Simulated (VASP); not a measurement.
# TlSbAs2 (I4_1/amd) in VASP: relaxation of cell and atoms with PBEsol

Aim: the relaxation of cell and atoms of TlSbAs2 with PBEsol.

All numbers are computed with VASP 6.6.1; they aren't measurements. Logs are shortened: lines on timing, memory, paths and dates and some standing lists are left out, and cuts for length are marked.

### Step 1. The cell of the first run

Symmetry: I4_1/amd, No. 141, tetragonal system. The conventional cell has a = 6.057 Å, b = 6.057 Å, c = 12.487 Å, α = 90.00°, β = 90.00°, γ = 90.00°. Tl (site symmetry -4m2) has 6 As at 3.03 to 3.24 Å within 4.0 Å. Sb (site symmetry -4m2) has 6 As at 3.00 to 3.03 Å within 4.0 Å. As (site symmetry 2mm) has 3 Sb at 3.00 to 3.03 Å and 3 Tl at 3.03 to 3.24 Å within 4.0 Å.

### Step 2. Relaxation of cell and atoms, PBEsol

INCAR reads:

```
SYSTEM = TlSbAs2
ALGO     = Normal         ! electronic algorithm
EDIFF    = 1E-7           ! SCF threshold, eV
EDIFFG   = -0.01          ! ionic threshold
ENCUT    = 500            ! plane-wave cutoff, eV
GGA      = PS             ! functional
GGA_COMPAT= .FALSE.      
IBRION   = 2              ! ionic algorithm
ISIF     = 3              ! what is computed and relaxed
ISMEAR   = -1             ! smearing method
LASPH    = .TRUE.         ! aspherical terms in the spheres
LCHARG   = .FALSE.        ! write CHGCAR
LREAL    = .FALSE.        ! projectors in reciprocal space
LWAVE    = .FALSE.        ! write WAVECAR
NELM     = 120            ! most SCF steps
NELMIN   = 4            
NSW      = 100            ! ionic steps
PREC     = Accurate       ! precision mode
SIGMA    = 0.03           ! smearing width, eV
```

KPOINTS reads:

```
k-points
0
G
  6 6 6
  0 0 0
```

POSCAR reads:

```
TlSbAs2
1.0
   -3.0286809700      3.0286809700      6.2435561900
    3.0286809700     -3.0286809700      6.2435561900
    3.0286809700      3.0286809700     -6.2435561900
Tl Sb As
2 2 4
Direct
    0.5000000000      0.5000000000      0.0000000000
    0.2500000000      0.7500000000      0.5000000000
    0.7500000000      0.2500000000      0.5000000000
    0.0000000000      0.0000000000      0.0000000000
    0.5094182800      0.0094182800      0.5000000000
    0.2405817200      0.2405817200      0.0000000000
    0.9905817200      0.4905817200      0.5000000000
    0.7594182800      0.7594182800      0.0000000000
```

Potentials or basis: VASP PAW PBE potentials, release 64 (Tl_d, Sb, As).

Started as:

```
> cat potpaw_PBE.64/Tl_d/POTCAR potpaw_PBE.64/Sb/POTCAR potpaw_PBE.64/As/POTCAR > POTCAR
> mpirun -np 1 vasp_std > vasp.out
```

OUTCAR:

```text
SYSTEM = TlSbAs2
   EDIFF = 1E-7
   EDIFFG = -0.01
   ENCUT = 500
   GGA = PS
   IBRION = 2
   ISIF = 3
   ISMEAR = -1
   LASPH = .TRUE.
   LREAL = .FALSE.
   NELM = 120
   NELMIN = 4
   NSW = 100
   PREC = Accurate

 ion  position               nearest neighbor table
   1  0.500  0.500  0.000-   5 3.03   7 3.03   5 3.03   7 3.03   6 3.24   8 3.24
   2  0.250  0.750  0.500-   8 3.03   6 3.03   8 3.03   6 3.03   5 3.24   7 3.24
   3  0.750  0.250  0.500-   5 3.00   7 3.00   6 3.03   8 3.03   8 3.03   6 3.03
   4  0.000  0.000  0.000-   6 3.00   8 3.00   7 3.03   5 3.03   5 3.03   7 3.03
   5  0.509  0.009  0.500-   3 3.00   1 3.03   4 3.03   1 3.03   4 3.03   2 3.24
   6  0.241  0.241  0.000-   4 3.00   2 3.03   3 3.03   2 3.03   3 3.03   1 3.24
   7  0.991  0.491  0.500-   3 3.00   4 3.03   1 3.03   1 3.03   4 3.03   2 3.24
   8  0.759  0.759  0.000-   4 3.00   3 3.03   2 3.03   3 3.03   2 3.03   1 3.24

  LATTYP: Found a body centered tetragonal cell.
 ALAT       =     6.0573619400
 C/A-ratio  =     2.0614770099

  Lattice vectors:

 A1 = (  -3.0286809700,   3.0286809700,   6.2435561900)
 A2 = (   3.0286809700,  -3.0286809700,   6.2435561900)
 A3 = (   3.0286809700,   3.0286809700,  -6.2435561900)

Analysis of symmetry for initial positions (statically):
=====================================================================
 Subroutine PRICEL returns:
 Original cell was already a primitive cell.

 Routine SETGRP: Setting up the symmetry group for a
 body centered tetragonal supercell.

 Subroutine GETGRP returns: Found 16 space group operations
 (whereof  8 operations were pure point group operations)
 out of a pool of 16 trial point group operations.

The static configuration has the point symmetry D_2d.
 The point group associated with its full space group is D_4h.

Analysis of symmetry for dynamics (positions and initial velocities):
=====================================================================
 Subroutine PRICEL returns:
 Original cell was already a primitive cell.

 Routine SETGRP: Setting up the symmetry group for a
 body centered tetragonal supercell.

 Subroutine GETGRP returns: Found 16 space group operations
 (whereof  8 operations were pure point group operations)
 out of a pool of 16 trial point group operations.

The dynamic configuration has the point symmetry D_2d.
 The point group associated with its full space group is D_4h.

 Subroutine INISYM returns: Found 16 space group operations
 (whereof  8 operations are pure point group operations),
 and found     1 'primitive' translations

----------------------------------------------------------------------------------------

                                     Primitive cell

  volume of cell :     229.0863

  direct lattice vectors                    reciprocal lattice vectors
    -3.028680970  3.028680970  6.243556190     0.000000000  0.165088368  0.080082566
     3.028680970 -3.028680970  6.243556190     0.165088368  0.000000000  0.080082566
     3.028680970  3.028680970 -6.243556190     0.165088368  0.165088368  0.000000000

  length of vectors
     7.571513107  7.571513107  7.571513107     0.183486748  0.183486748  0.233470210

  position of ions in fractional coordinates (direct lattice)
     0.500000000  0.500000000  0.000000000
     0.250000000  0.750000000  0.500000000
     0.750000000  0.250000000  0.500000000
     0.000000000  0.000000000  0.000000000
     0.509418280  0.009418280  0.500000000
     0.240581720  0.240581720  0.000000000
     0.990581720  0.490581720  0.500000000
     0.759418280  0.759418280  0.000000000

  ion indices of the primitive-cell ions
   primitive index   ion index
                 1           1
                 2           2
                 3           3
                 4           4
                 5           5
                 6           6
                 7           7
                 8           8

----------------------------------------------------------------------------------------

 KPOINTS: k-points

Automatic generation of k-mesh.
 Grid dimensions read from file:
 generate k-points for:    6    6    6

 Generating k-lattice:

  Cartesian coordinates                     Fractional coordinates (reciprocal lattice)
     0.000000000  0.027514728  0.013347094     0.166666667 -0.000000000  0.000000000
     0.027514728  0.000000000  0.013347094    -0.000000000  0.166666667  0.000000000
     0.027514728  0.027514728  0.000000000     0.000000000  0.000000000  0.166666667

  Length of vectors
     0.030581125  0.030581125  0.038911702

  Shift w.r.t. Gamma in fractional coordinates (k-lattice)
     0.000000000  0.000000000  0.000000000

 Subroutine IBZKPT returns following result:
 ===========================================

 Found     30 irreducible k-points:

 Following reciprocal coordinates:
            Coordinates               Weight
  0.000000  0.000000  0.000000      1.000000
  0.166667  0.000000 -0.000000      8.000000
  0.333333 -0.000000  0.000000      8.000000
  0.500000  0.000000 -0.000000      4.000000
  0.166667  0.166667  0.000000      8.000000
  0.333333  0.166667  0.000000     16.000000
[... 16 lines left out ...]
 -0.333333 -0.333333  0.166667      8.000000
 -0.166667 -0.333333  0.166667      8.000000
 [... further k-points ...]
   k-points           NKPTS =     30   k-points in BZ     NKDIM =     30   number of bands    NBANDS=     33
   number of dos      NEDOS =    301   number of ions     NIONS =      8
   total plane-waves  NPLWV = 175616
   dimension x,y,z NGX =    56 NGY =   56 NGZ =   56
   dimension x,y,z NGXF=   112 NGYF=  112 NGZF=  112
   ions per type =               2   2   4
   NGX,Y,Z   is equivalent  to a cutoff of  12.30, 12.30, 12.30 a.u.
   NGXF,Y,Z  is equivalent  to a cutoff of  24.59, 24.59, 24.59 a.u.
 SYSTEM =  TlSbAs2
   PREC   = accura    normal or accurate (medium, high low for compatibility)
   ISTART =      0    job   : 0-new  1-cont  2-samecut
   ICHARG =      2    charge: 1-file 2-atom 10-const
   ISPIN  =      1    spin polarized calculation?
   LNONCOLLINEAR =      F non collinear calculations
   LSORBIT =      F    spin-orbit coupling
   LASPH  =      T    aspherical Exc in radial PAW
   ENCUT  =  500.0 eV  36.75 Ry    6.06 a.u.  13.80 13.80 13.80*2*pi/ulx,y,z
   NELM   =    120;   NELMIN=  4; NELMDL= -5     # of ELM steps
   EDIFF  = 0.1E-06   stopping-criterion for ELM
   LREAL  =      F    real-space projection
   EDIFFG = -.1E-01   stopping-criterion for IOM
   NSW    =    100    number of steps for IOM
   IBRION =      2    ionic relax: 0-MD 1-quasi-New 2-CG
   NFREE  =      1    steps in history (QN), initial steepest desc. (CG)
   ISIF   =      3    stress and relaxation
   ISYM   =      2    0-nonsym 1-usesym 2-fastsym
   POTIM  = 0.5000    time-step for ionic-motion
   TEBEG  =    0.0;   TEEND  =   0.0 temperature during run
   PSTRESS=    0.0 pullay stress
   NELECT =      56.0000    total number of electrons
   NUPDOWN=      -1.0000    fix difference up-down
   EMIN   =  10.00;   EMAX   =-10.00  energy-range for DOS
   EFERMI =   0.00;   METHOD = LEGACY
   ISMEAR =    -1;   SIGMA  =   0.03  broadening in eV -4-tet -1-fermi 0-gaus
   EFERMI_NEDOS =   21; number of points for ismear=-14 and -15
   IALGO  =     38    algorithm
   IMIX   =      4    mixing-type and parameters
     AMIX     =   0.40;   BMIX     =  1.00
     AMIX_MAG =   1.60;   BMIX_MAG =  1.00
  volume/ion in A,a.u.               =      28.64       193.24
  Fermi-wavevector in a.u.,A,eV,Ry     =   1.023618  1.934357 14.256094  1.047793
  Thomas-Fermi vector in A             =   2.157361
   LORBIT       =      0    0 simple, 1 ext, 2 COOP (PROOUT), +10 PAW based schemes
   GGA     = PS    functional components
   LHFCALC =     F    Hartree Fock is set to
   AEXX    =    0.0000 exact exchange contribution
   IVDW    =     0    specifies the selected vdW correction
   LEPSILON=     F    determine dielectric tensor
   LRPA    =     F    only Hartree local field effects (RPA)
 conjugate gradient relaxation of ions
 non-spin polarized calculation
  energy-cutoff  :      500.00
  volume of cell :      229.09
 maximum number of plane-waves:      5854
   NGX = 27   NGY = 27   NGZ = 27

--------------------------------------- Ionic step        1  -------------------------------------------

 number of electron      55.9999998 magnetization

 Free energy of the ion-electron system (eV)
  ---------------------------------------------------
  ext. energy  EPLUGINS =         0.00000000
  ---------------------------------------------------
  free energy    TOTEN  =       -33.04299848 eV

  energy without entropy =      -33.02259675  energy(sigma->0) =      -33.03279761

 E-fermi :   4.4155     XC(G=0):  -9.5498

 val. band max:        4.4103102033   @ k =   0.5000   0.3333   0.0000
 cond. band min:       4.4229104931   @ k =   0.3333   0.1667   0.1667
 fundamental gap:      0.0126002898
 Fermi energy:         4.4154686851

 k-point     1 :       0.0000    0.0000    0.0000
  band No.  band energies     occupation
      1      -7.6645      2.00000
      2      -6.9807      2.00000
      3      -6.9419      2.00000
      4      -6.9251      2.00000
      5      -6.5381      2.00000
      6      -6.5350      2.00000
[... 853 lines left out ...]
     32       7.7061      0.00000
     33       8.2980      0.00000

 [... further k-points ...]
[... 5 lines left out ...]
  --------------------------------------------------------------------------------------
  -------------------------------------------------------------------------------------
  Total      -10.6327701    -10.6327701    -11.5568207      0.0000000      0.0000000     -0.0000000
  in kB      -74.3631766    -74.3631766    -80.8257765      0.0000000      0.0000000     -0.0000000
  external PRESSURE =     -76.5173765 kB  Pullay stress =       0.0000000 kB
[... 107 lines left out ...]
  FREE ENERGIE OF THE ION-ELECTRON SYSTEM (eV)
  ---------------------------------------------------
  free  energy   TOTEN  =       -34.0546389634 eV

  energy  without entropy=      -34.0384618743  energy(sigma->0) =      -34.04655042

[... ionic steps 4 to 7 ...]

--------------------------------------- Ionic step        8  -------------------------------------------

 number of electron      56.0000001 magnetization

------------------------ aborting loop because EDIFF is reached ----------------------------------------

  FORCE on cell =-STRESS in cart. coord.  units (eV):
  Direction    XX          YY          ZZ          XY          YZ          ZX
  --------------------------------------------------------------------------------------
  -------------------------------------------------------------------------------------
  Total        0.2890698      0.2890698      0.6720851      0.0000000      0.0000000     -0.0000000
  in kB        2.4214723      2.4214723      5.6299055      0.0000000      0.0000000     -0.0000000
  external PRESSURE =       3.4909501 kB  Pullay stress =       0.0000000 kB
[... 69 lines left out ...]
  energy  without entropy=      -34.0651783963  energy(sigma->0) =      -34.07409987

--------------------------------------- Ionic step       10  -------------------------------------------

 number of electron      56.0000000 magnetization

 Free energy of the ion-electron system (eV)
  ---------------------------------------------------
  ext. energy  EPLUGINS =         0.00000000
  ---------------------------------------------------
  free energy    TOTEN  =       -34.08370129 eV

  energy without entropy =      -34.06598165  energy(sigma->0) =      -34.07484147

 E-fermi :   6.3512     XC(G=0): -10.3300

 val. band max:        6.3334459626   @ k =  -0.1667   0.1667   0.0000
 cond. band min:       6.3612005823   @ k =   0.3333   0.3333   0.1667
 fundamental gap:      0.0277546197
 Fermi energy:         6.3512436722

 k-point     1 :       0.0000    0.0000    0.0000
  band No.  band energies     occupation
      1      -6.9719      2.00000
      2      -5.7317      2.00000
      3      -5.5782      2.00000
      4      -5.5525      2.00000
      5      -4.9614      2.00000
      6      -4.9238      2.00000
[... 853 lines left out ...]
     32       9.9609      0.00000
     33      10.1784      0.00000

 [... further k-points ...]
[... 5 lines left out ...]
  --------------------------------------------------------------------------------------
  -------------------------------------------------------------------------------------
  Total       -0.0194230     -0.0194230      0.0304389      0.0000000      0.0000000     -0.0000000
  in kB       -0.1619224     -0.1619224      0.2537575      0.0000000      0.0000000     -0.0000000
  external PRESSURE =      -0.0233624 kB  Pullay stress =       0.0000000 kB
[... 23 lines left out ...]
  FREE ENERGIE OF THE ION-ELECTRON SYSTEM (eV)
  ---------------------------------------------------
  free  energy   TOTEN  =       -34.0837012868 eV

  energy  without entropy=      -34.0659816484  energy(sigma->0) =      -34.07484147

 reached required accuracy - stopping structural energy minimisation
```

It took 53 min on 1 thread of Intel Xeon 8259CL, shared host; peak memory 0.6 GiB.

Results:

```yaml
Free_energy: -34.0837 eV
Relaxed_volume: 24.02 Å³/atom
Relaxed_cell: a = 7.072 Å, b = 7.072 Å, c = 7.072 Å, α = 131.87°, β = 131.87°, γ = 70.43°
Space_group_after_relaxing_to_0.1_Å: I4_1/amd (No. 141)
Energy_gained_by_relaxing: 130.1 meV/atom
Ionic_steps: 10
Pressure_after_relaxing: 0.0 GPa
Band_gap_on_the_k_mesh: zero (bands 28 and 29 overlap by 1.93 eV)
```

The path:
```tsv
step	energy change (eV)	largest force (eV/Å)	pressure (GPa)	volume (Å³)
1	0.0000	0.1874	-7.65	229.09
2	-0.9601	0.2428	2.57	186.67
3	-1.0116	0.1518	0.03	193.24
4	-1.0113	0.1429	-0.20	193.92
5	-1.0219	0.1553	-0.20	193.67
6	-1.0279	0.1743	-0.16	193.26
7	-1.0357	0.1142	0.05	192.40
8	-1.0393	0.0337	0.35	191.26
9	-1.0400	0.0244	-0.24	192.83
10	-1.0407	0.0011	0.00	192.19
```

Final structure:
```
Tl Sb As
1.0
    -2.88375    2.88375    5.77757
     2.88375   -2.88375    5.77757
     2.88375    2.88375   -5.77757
Tl Sb As
2 2 4
Direct
  0.50000 0.50000 0.00000
  0.25000 0.75000 0.50000
  0.75000 0.25000 0.50000
  0.00000 0.00000 0.00000
  0.50537 0.00537 0.50000
  0.24463 0.24463 0.00000
  0.99463 0.49463 0.50000
  0.75537 0.75537 0.00000
```

Caveat: the volume moved by over 15 % at a fixed basis, so the end points are rough; the PAW data sets were made with another functional, which shifts forces and pressure a little; spin-orbit coupling is left out, which moves the levels of the heavy elements.

The gap in the log of VASP goes by the Fermi energy; the results here count the filled bands.